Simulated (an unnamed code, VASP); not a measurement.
**One calculation of Hg, two programs**

INCAR

```
PREC     = Accurate       # precision mode
ENCUT    = 520            # plane-wave cutoff, eV
EDIFF    = 1E-6           # SCF threshold, eV
ISMEAR   = -1             # smearing method
SIGMA    = 0.1            # smearing width, eV
LREAL    = F              # projectors in reciprocal space
LASPH    = T              # aspherical terms in the spheres
NELM     = 60             # most SCF steps
ALGO     = Normal         # electronic algorithm
ISIF     = 2              # what is computed and relaxed
LWAVE    = F              # write WAVECAR
LCHARG   = T              # write CHGCAR
GGA      = CA             # functional
LELF     = T              # ELF
LVHAR    = T            
NBANDS   = 12             # bands
```

Contents of KPOINTS:

```
Automatic mesh
0
Gamma
  14 14 14
```

The input POSCAR:

```
Hg
1.0
    0.0000000000      2.2541730235      2.2541730235
    2.2541730235      0.0000000000      2.2541730235
    2.2541730235      2.2541730235      0.0000000000
Hg
1
Direct
    0.0000000000      0.0000000000      0.0000000000
```

Input for the unnamed code:

```yaml
crystal:
  lattice:
    - [0.0, 2.2541730235, 2.2541730235]
    - [2.2541730235, 0.0, 2.2541730235]
    - [2.2541730235, 2.2541730235, 0.0]
  atoms:
    - { symbol: Hg, position: [0.0, 0.0, 0.0] }
hamiltonian:
  xc: lda
  pseudopotentials:
    kind: paw
    paw:
      Hg: "pseudopotentials/Hg.paw"
basis:
  ecutwfc: 420
  fft_grid_basis: typed
kpoints:
  mp_grid: { grid: [14, 14, 14], shift: [0, 0, 0] }
magnetization:
  spin_polarized: false
scf:
  occupations: { method: fermi_dirac, width: 0.1 }
  lower_state_search: "off"
output:
  stress: true
```

Alike in both runs: task single point; functional LDA; k mesh 14 × 14 × 14; occupations fermi-dirac, width 0.1 eV; no spin polarisation.

```csv
,VASP,unnamed code
version,VASP 6.6.1,unnamed code
potentials or method,"VASP PAW LDA potentials, release 64 (Hg), cutoff 520 eV","plane waves (420 eV) with PAW, scalar-relativistic"
valence electrons in the cell,12,20
```

The unnamed code gave:

| Property | Result |
| --- | --- |
| pressure (GPa) | -1.7 |

Estimate VASP's values.

pressure (GPa): -1.3.

LDA's correlation is that of Perdew and Zunger in VASP and of Perdew and Wang (1992) in the unnamed code. VASP's potentials hold 12 valence electrons a cell and the unnamed code's 20, so a difference there can come from the potentials and not from the codes.

Neither program's run includes spin-orbit coupling.

Run times:

|  | unnamed code | VASP |
| --- | --- | --- |
| wall time | 0.97 s | not given |
| run on | 2 threads | 1 core |
| processor | Arm Neoverse V1 | Intel Xeon 6975P-C |
| launch command | `dft run input.yaml --threads 2 --pin off --max-ram 5120MiB --backend cpu --events-out ev --progress --plain --runs-dir out` | `mpirun -np 1 vasp_std > vasp.out` |

Each time is that of a single run on a shared host, so it is rough. A run may also have computed things that aren't shown. The unnamed code was a development build. These times show the scale of the cost.
